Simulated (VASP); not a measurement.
A run of VASP 6.6.1:

Contents of INCAR:

```
SYSTEM = TaS2
ALGO     = Normal         ! electronic algorithm
DIPOL    = 0.5 0.5 0.500
EDIFF    = 1E-6           ! SCF threshold, eV
ENCUT    = 400            ! plane-wave cutoff, eV
GGA      = PE             ! functional
GGA_COMPAT= .False.      
IDIPOL   = 3            
ISIF     = 2              ! what is computed and relaxed
ISMEAR   = 0              ! smearing method
IVDW     = 12             ! dispersion correction
LASPH    = .True.         ! aspherical terms in the spheres
LCHARG   = .False.        ! write CHGCAR
LDIPOL   = .True.       
LREAL    = .False.        ! projectors in reciprocal space
LWAVE    = .False.        ! write WAVECAR
NBANDS   = 18             ! bands
NELM     = 120            ! most SCF steps
NELMDL   = -8           
PREC     = Accurate       ! precision mode
SIGMA    = 0.05           ! smearing width, eV
```

Contents of KPOINTS:

```
k-points
0
Gamma
  9 9 1
  0 0 0
```

POSCAR

```
TaS2
1.0
    3.3106097850      0.0061451495      0.0000000000
    1.6498638138      2.8702132860      0.0000000000
    0.0000000000      0.0000000000     23.1358196600
S Ta
2 1
Direct
    0.2408843439      0.2408843439      0.4322302018
    0.2408843435      0.2408843435      0.5677697982
    0.5742313127      0.5742313127      0.5000000000
```

Potentials or basis: VASP PAW PBE potentials, release 64 (S, Ta_pv).

The run is started by

```bash
$ cat potpaw_PBE.64/S/POTCAR potpaw_PBE.64/Ta_pv/POTCAR > POTCAR
$ mpirun -np 1 vasp_std > vasp.out
```

Hardware: 1 thread of Intel Xeon 8481C, with other jobs on the host.

Q: Estimate the wall time of this run.

A: Wall time 38 s on 1 thread of Intel Xeon 8481C, with other jobs on the host, peak memory 0.31 GiB. Counts: scf iterations 25, k points 25.
